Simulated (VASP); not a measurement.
A run of VASP 6.6.1 is set up as follows.

POSCAR

```
HfB2
1.0
    3.1915672868      0.0000000000      0.0000000000
   -1.5957836434      2.7639783482      0.0000000000
    0.0000000000      0.0000000000      3.5619773291
Hf B
1 2
Direct
    0.0000000000      0.0000000000      0.0000000000
    0.3333333333      0.6666666667      0.5000000000
    0.6666666667      0.3333333333      0.5000000000
```

File INCAR.step1:

```
SYSTEM = HfB2
PREC = Accurate
ENCUT = 550
ISMEAR = 0
SIGMA = 0.1
LREAL = .FALSE.
LASPH = .TRUE.
NELM = 120
NBANDS = 15
GGA = PE
ALGO = Normal
EDIFF = 1E-5
LWAVE = .TRUE.
LCHARG = .FALSE.
GGA_COMPAT = .FALSE.
```

The input INCAR.step2:

```
SYSTEM = HfB2
PREC = Accurate
ENCUT = 550
EDIFF = 1E-6
ISMEAR = 0
SIGMA = 0.1
LREAL = .FALSE.
LASPH = .TRUE.
NELM = 120
ALGO = Normal
ISIF = 2
LWAVE = .FALSE.
LCHARG = .TRUE.
METAGGA = R2SCAN
LMIXTAU = .TRUE.
LELF = .TRUE.
LVHAR = .TRUE.
NBANDS = 15
ISTART = 1
GGA_COMPAT = .FALSE.
```

File KPOINTS:

```
regular mesh
0
G
  18 18 12
  0 0 0
```

Potentials or basis: VASP PAW PBE potentials, release 64 (Hf_pv, B).

Run with:

```bash
$ cat potpaw_PBE.64/Hf_pv/POTCAR potpaw_PBE.64/B/POTCAR > POTCAR
$ cp INCAR.step1 INCAR
$ mpirun -np 1 vasp_std > vasp.out
$ cp INCAR.step2 INCAR
$ mpirun -np 1 vasp_std > vasp.out
```

Q: Predict the pressure.

A: -14.0 GPa.

Q: Estimate the band gap on the k mesh.

A: Zero (bands 8 and 9 overlap by 1.45 eV).

Caveat: the cell stands under tension; the PAW data sets were made with another functional, which shifts forces and pressure a little; spin-orbit coupling is left out, which moves the levels of the heavy elements.

The r2SCAN single point behind this (3 atoms in its input) took 5 min on one MPI rank of Intel Xeon 8481C. The host was shared with other jobs.
